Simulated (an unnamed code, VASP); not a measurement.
## Two plane-wave programs on Sr2Ru

The input INCAR:

```
PREC = Accurate
ENCUT = 600
EDIFF = 1E-6
ISMEAR = 0
SIGMA = 0.1
LREAL = F
LASPH = T
NELM = 80
ALGO = Normal
ISIF = 3
LWAVE = F
LCHARG = F
GGA = PE
IBRION = 2
NSW = 90
EDIFFG = -0.04
```

The input KPOINTS:

```
Automatic mesh
0
Gamma
  6 6 2
```

The input POSCAR:

```
Sr2Ru
1.0
    4.0971918300      0.0000000000      0.0000000000
   -2.0485959100      3.5482722000      0.0000000000
    0.0000000000      0.0000000000      8.7149565900
Sr Ru
2 1
Direct
    0.3333333300      0.6666666700      0.2977652700
    0.6666666700      0.3333333300      0.7022347300
    0.0000000000      0.0000000000      0.0000000000
```

Input for the unnamed code:

```yaml
crystal:
  lattice:
    - [4.09719183, 0.0, 0.0]
    - [-2.04859591, 3.5482722, 0.0]
    - [0.0, 0.0, 8.71495659]
  atoms:
    - { symbol: Sr, position: [0.33333333, 0.66666667, 0.29776527] }
    - { symbol: Sr, position: [0.66666667, 0.33333333, 0.70223473] }
    - { symbol: Ru, position: [0.0, 0.0, 0.0] }
basis:
  ecutwfc: 420
kpoints:
  mp_grid: { grid: [6, 6, 2] }
hamiltonian:
  xc: pbe
scf:
  occupations: { method: gaussian, width: 0.1 }
  lower_state_search: "off"
output:
  forces: true
  stress: true
  eigenvalues: true
relax:
  adjacent_minimum: "off"
  f_tol: 0.04
  max_steps: 70
  cell: { stress_tol: 0.4 }
```

Alike in both runs: task relaxation of cell and atoms; functional PBE; k mesh 6 × 6 × 2; occupations gaussian, width 0.1 eV; no spin polarisation.

|  | VASP | unnamed code |
| --- | --- | --- |
| version | VASP 6.6.1 | unnamed code |
| potentials or method | VASP PAW PBE potentials, release 64 (Sr_sv, Ru_pv), cutoff 600 eV | scalar-relativistic, plane waves, PAW |
| valence electrons in the cell | 34 | 36 |

VASP gave:

```
gap on the k mesh at the Fermi level, each at its own relaxed structure (eV) : none
relaxed volume (Å³/atom)                                                     : 34.60
relaxed cell length with the largest relative difference (Å)                 : 3.836
```

**Question.** What did the unnamed code give for the same quantities?

**Answer.** gap on the k mesh at the Fermi level, each at its own relaxed structure (eV): none; relaxed volume (Å³/atom): 34.80; relaxed cell length with the largest relative difference (Å): 3.858.

A gap of «none» marks a metal or a gap that the smearing closes. VASP's potentials hold 34 valence electrons a cell and the unnamed code's 36, so a difference there can come from the potentials and not from the codes.

The k mesh is coarse, so the values compare programs but aren't converged. Noted on VASP's run: the volume moved by over 15 %.

Time and hardware:

|  | unnamed code | VASP |
| --- | --- | --- |
| wall time | 26 s | not given |
| run on | 1 thread | 1 core |
| processor | Arm Neoverse N1 | AMD EPYC 9R45 (Zen 5) |
| launch command | `dft run input.yaml --threads 1 --pin off --max-ram 2048MiB --backend cpu --events-out ev --progress --plain --runs-dir out` | `mpirun -np 1 vasp_std > vasp.out` |

Each run was timed once on a host shared with other jobs, which can slow it. The unnamed code's time covers its whole relaxation, of 6 steps. The unnamed code was a development build.
